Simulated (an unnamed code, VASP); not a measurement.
## One calculation of CdSnO2, two programs

INCAR

```
PREC = Accurate
ENCUT = 520
EDIFF = 1E-6
ISMEAR = 0
SIGMA = 0.1
LREAL = F
LASPH = T
NELM = 80
ALGO = Normal
ISIF = 2
LWAVE = F
LCHARG = F
GGA = PE
NBANDS = 48
```

Contents of KPOINTS:

```
Automatic mesh
0
Gamma
  6 4 4
```

Contents of POSCAR:

```
CdSnO2
1.0
    3.4678086315      0.0000000000      0.0000000000
    0.1666068275      5.7406517093      0.0000000000
    0.1023427092      0.5833990859      7.0601850093
Cd Sn O
2 2 4
Direct
    0.4736085126      0.4756069819      0.3931781225
    0.0298148507      0.0336140590      0.5976033205
    0.5140184705      0.5161760094      0.8478178187
    0.9765237969      0.9837304480      0.1463733221
    0.0231252914      0.6589739499      0.6891777347
    0.5170482557      0.2417332828      0.6805697104
    0.4789048230      0.8429566608      0.3052631585
    0.9869559991      0.2472086080      0.3400168124
```

Input for the unnamed code:

```yaml
crystal:
  lattice:
    - [3.4678086315, 0.0, 0.0]
    - [0.1666068275, 5.7406517093, 0.0]
    - [0.1023427092, 0.5833990859, 7.0601850093]
  atoms:
    - { symbol: Cd, position: [0.4736085126, 0.4756069819, 0.3931781225] }
    - { symbol: Cd, position: [0.0298148507, 0.033614059, 0.5976033205] }
    - { symbol: Sn, position: [0.5140184705, 0.5161760094, 0.8478178187] }
    - { symbol: Sn, position: [0.9765237969, 0.983730448, 0.1463733221] }
    - { symbol: O, position: [0.0231252914, 0.6589739499, 0.6891777347] }
    - { symbol: O, position: [0.5170482557, 0.2417332828, 0.6805697104] }
    - { symbol: O, position: [0.478904823, 0.8429566608, 0.3052631585] }
    - { symbol: O, position: [0.9869559991, 0.247208608, 0.3400168124] }
basis:
  ecutwfc: 420
kpoints:
  mp_grid: { grid: [6, 4, 4] }
hamiltonian:
  xc: pbe
scf:
  occupations: { method: gaussian, width: 0.1 }
  lower_state_search: "off"
output:
  forces: true
  stress: true
  eigenvalues: true
```

Change from the starting cell: the structure that the rattled cell fell into.

Alike in both runs: task single point; functional PBE; k mesh 6 × 4 × 4; occupations gaussian, width 0.1 eV; no spin polarisation.

|  | VASP | unnamed code |
| --- | --- | --- |
| version | VASP 6.6.1 | unnamed code |
| potentials or method | VASP PAW PBE potentials, release 64 (Cd, Sn_d, O) | scalar-relativistic, plane waves, PAW |
| plane-wave cutoff (eV) | 520 | 420 |
| valence electrons in the cell | 76 | 92 |

VASP gave:

```
gap on the k mesh at the Fermi level (eV)                     : 1.23
least direct gap on the mesh (eV)                             : 1.60
pressure (GPa)                                                : 3.1
traceless stress, the component that is largest in VASP (GPa) : 2.35
rms of the force components (eV/Å)                            : 0.450
```

**Question.** What did the unnamed code give for the same quantities?

**Answer.** gap on the k mesh at the Fermi level (eV): 1.23; least direct gap on the mesh (eV): 1.61; pressure (GPa): 2.3; traceless stress, the component that is largest in VASP (GPa): 2.45; rms of the force components (eV/Å): 0.413.

Atom by atom the forces differ by 0.049 eV/Å (rms over components). With one functional, cell and mesh, what is left measures potentials, basis and numerics. VASP's potentials hold 76 valence electrons a cell and the unnamed code's 92, so a difference there can come from the potentials and not from the codes.

How long it took:

- unnamed code: 17 s of wall time on 1 thread of an Intel Xeon 6975P-C (Granite Rapids), started by `dft run input.yaml --threads 1 --pin off --max-ram 2048MiB --backend cpu --events-out ev --progress --plain --runs-dir out`.

Each run was timed once on a host shared with other jobs, which can slow it. A time includes anything else that the run computed. The unnamed code was a development build.
